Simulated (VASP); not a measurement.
Here is a VASP 6.6.1 calculation.

INCAR

```
PREC = Accurate
ENCUT = 690
EDIFF = 1E-6
ISMEAR = -1
SIGMA = 0.1
LREAL = False
LASPH = True
NELM = 120
ALGO = Normal
ISIF = 2
LWAVE = False
LCHARG = False
GGA = CA
NBANDS = 31
GGA_COMPAT = False
```

File KPOINTS:

```
regular mesh
0
Gamma
  9 9 13
```

The input POSCAR:

```
Fe
1.0
    3.7734675286      0.0000000000      0.0000000000
   -1.8867337643      3.2679187401      0.0000000000
    0.0000000000      0.0000000000      2.3711840522
Fe
3
Direct
    0.0000000000      0.0000000000      0.0000000000
    0.3333333333      0.6666666667      0.5000000000
    0.6666666667      0.3333333333      0.5000000000
```

Potentials or basis: VASP PAW LDA potentials, release 64 (Fe_sv).

Command:

```bash
$ cat potpaw_LDA.64/Fe_sv/POTCAR > POTCAR
$ mpirun -np 1 vasp_std > vasp.out
```

Task: What does it give for the pressure?

Result: -1.2 GPa.

Task: What does it give for the band gap on the k mesh?

Result: Zero (bands 24 and 25 overlap by 1.57 eV).

Caveat: the run has no spin polarisation. Spin polarisation is off, so any magnetic state and its effect on volume and gap are missing.

Run time: the LDA single point behind this (3 atoms in its input) took 99 s on one MPI rank of Intel Xeon Platinum 8488C (Sapphire Rapids). The host was shared with other jobs.
